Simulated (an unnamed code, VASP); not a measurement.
MnS in VASP and in the unnamed code

POSCAR

```
MnS
1.0
    0.0000000000      2.8236861980     -2.8236861980
    0.0000000000      2.8236861980      2.8236861980
    5.6473723960      0.0000000000      0.0000000000
Mn S
2 2
Direct
    0.0000000000      0.0000000000      0.0000000000
    0.5000000000      0.5000000000      0.5000000000
    0.0000000000      0.5000000000      0.2500000000
    0.5000000000      1.0000000000      0.7500000000
```

Contents of INCAR.step1:

```
SYSTEM = MnS
PREC = Accurate
ENCUT = 550
ISMEAR = 0
SIGMA = 0.05
LREAL = .False.
LASPH = .True.
NELM = 200
ISPIN = 2
MAGMOM = 5 5 0 0
LMAXMIX = 4
NBANDS = 31
GGA = PE
ALGO = Normal
EDIFF = 1E-5
LWAVE = .True.
LCHARG = .False.
GGA_COMPAT = .False.
```

Contents of INCAR.step2:

```
SYSTEM = MnS
PREC = Accurate
ENCUT = 550
EDIFF = 1E-6
ISMEAR = 0
SIGMA = 0.05
LREAL = .False.
LASPH = .True.
NELM = 200
ALGO = Normal
ISIF = 2
LWAVE = .False.
LCHARG = .False.
ISPIN = 2
MAGMOM = 5 5 0 0
LORBIT = 11
LMAXMIX = 4
METAGGA = R2SCAN
LMIXTAU = .True.
NBANDS = 31
ISTART = 1
GGA_COMPAT = .False.
```

File KPOINTS:

```
regular mesh
0
Gamma
  8 8 6
  0 0 0
```

Input for the unnamed code:

```yaml
crystal:
  lattice:
    - [0.0, 2.823686198, -2.823686198]
    - [0.0, 2.823686198, 2.823686198]
    - [5.647372396, 0.0, 0.0]
  atoms:
    - { symbol: Mn, position: [0.0, 0.0, 0.0], spin: 5.0 }
    - { symbol: S, position: [0.0, 0.5, 0.25] }
    - { symbol: Mn, position: [0.5, 0.5, 0.5], spin: 5.0 }
    - { symbol: S, position: [0.5, 1.0, 0.75] }
basis:
  ecutwfc: 500
  ecutrho_ratio: 4
kpoints:
  mp_grid: { grid: [8, 8, 6] }
hamiltonian:
  xc: r2scan
scf:
  occupations: { method: gaussian, width: 0.05 }
  lower_state_search: "off"
output:
  forces: true
  stress: true
  eigenvalues: true
  populations: true
magnetization:
  spin_polarized: true
```

Alike in both runs: task single point; functional r2SCAN; k mesh 8 × 8 × 6; occupations gaussian, width 0.05 eV; collinear spin.

|  | VASP | unnamed code |
| --- | --- | --- |
| version | VASP 6.6.1 | unnamed code |
| potentials or method | VASP PAW PBE potentials, release 64 (Mn_pv, S) | scalar-relativistic, plane waves, PAW |
| plane-wave cutoff (eV) | 550 | 500 |
| valence electrons in the cell | 38 | 42 |

```csv
,VASP,unnamed code,unnamed code less VASP
gap on the k mesh at the Fermi level (eV),0.73,0.74,+0.006
least direct gap on the mesh (eV),0.73,0.74,+0.006
pressure (GPa),0.1,0.0,-0.06
net moment per atom (μB),2.50,2.50,0.000
size of the moment on the site where the two differ most (μB),4.48,4.33,-0.148
```

VASP's potentials were made for PBE, not for r2SCAN. Site moments also hang on the region over which each program counts them. VASP's potentials hold 38 valence electrons a cell and the unnamed code's 42, so a difference there can come from the potentials and not from the codes. The unnamed code's warnings: stability check not made.

Cost of the runs:

- unnamed code: 147 s of wall time on 2 threads of an AMD EPYC (Zen 3), started by `dft run input.yaml --threads 2 --pin off --max-ram 5120MiB --backend cpu --events-out ev --progress --plain --runs-dir out`.

Each run was timed once on a shared host, so it is rough. A time includes anything else that the run computed. The unnamed code was a development build. These times show the scale of the cost.
